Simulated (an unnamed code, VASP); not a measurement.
# KTi: VASP beside the unnamed code

File INCAR:

```
PREC     = Accurate       # precision mode
ENCUT    = 600            # plane-wave cutoff, eV
EDIFF    = 1E-6           # SCF threshold, eV
ISMEAR   = 0              # smearing method
SIGMA    = 0.1            # smearing width, eV
LREAL    = False          # projectors in reciprocal space
LASPH    = True           # aspherical terms in the spheres
NELM     = 80             # most SCF steps
ALGO     = Normal         # electronic algorithm
ISIF     = 3              # what is computed and relaxed
LWAVE    = False          # write WAVECAR
LCHARG   = False          # write CHGCAR
GGA      = PE             # functional
IBRION   = 2              # ionic algorithm
NSW      = 90             # ionic steps
EDIFFG   = -0.04          # ionic threshold
```

File KPOINTS:

```
regular mesh
0
Gamma
  6 6 2
```

The input POSCAR:

```
KTi
1.0
    3.6604222063      0.0000000000      0.0000000000
    0.0000000000      3.6604222063      0.0000000000
    0.0000000000      0.0000000000     10.9334619445
K Ti
2 2
Direct
    0.0000000000      0.5000000000      0.3040277191
    0.5000000000      0.0000000000      0.6959722809
    0.0000000000      0.0000000000      0.0000000000
    0.5000000000      0.5000000000      0.0000000000
```

Input for the unnamed code:

```yaml
crystal:
  lattice:
    - [3.6604222063, 0.0, 0.0]
    - [0.0, 3.6604222063, 0.0]
    - [0.0, 0.0, 10.9334619445]
  atoms:
    - { symbol: K, position: [0.0, 0.5, 0.3040277191] }
    - { symbol: K, position: [0.5, 0.0, 0.6959722809] }
    - { symbol: Ti, position: [0.0, 0.0, 0.0] }
    - { symbol: Ti, position: [0.5, 0.5, 0.0] }
basis:
  ecutwfc: 420
kpoints:
  mp_grid: { grid: [6, 6, 2] }
hamiltonian:
  xc: pbe
scf:
  occupations: { method: gaussian, width: 0.1 }
  lower_state_search: "off"
output:
  forces: true
  stress: true
  eigenvalues: true
relax:
  adjacent_minimum: "off"
  f_tol: 0.04
  max_steps: 70
  cell: { stress_tol: 0.4 }
```

Alike in both runs: task relaxation of cell and atoms; functional PBE; k mesh 6 × 6 × 2; occupations gaussian, width 0.1 eV; no spin polarisation.

|  | VASP | unnamed code |
| --- | --- | --- |
| version | VASP 6.6.1 | unnamed code |
| potentials or method | VASP PAW PBE potentials, release 64 (K_sv, Ti_sv) | scalar-relativistic, plane waves, PAW |
| plane-wave cutoff (eV) | 600 | 420 |
| valence electrons in the cell | 42 | 42 |

```csv
,VASP,unnamed code,unnamed code less VASP
"gap on the k mesh at the Fermi level, each at its own relaxed structure (eV)",none,none,-
relaxed volume (Å³/atom),36.68,37.01,+0.329
relaxed length of the cell vector where the two differ most in proportion (Å),10.928,11.019,+0.0914
```

A gap of «none» marks a metal or a gap that the smearing closes.

Cost of the runs:

- unnamed code: 16 s of wall time on 1 thread of an Arm Neoverse V1, started by `dft run input.yaml --threads 1 --pin off --max-ram 2560MiB --backend cpu --events-out ev --progress --plain --runs-dir out`.

Each time is that of a single run on a shared host, so it is rough. The unnamed code's time covers its whole relaxation, of 3 steps. The unnamed code was a development build.
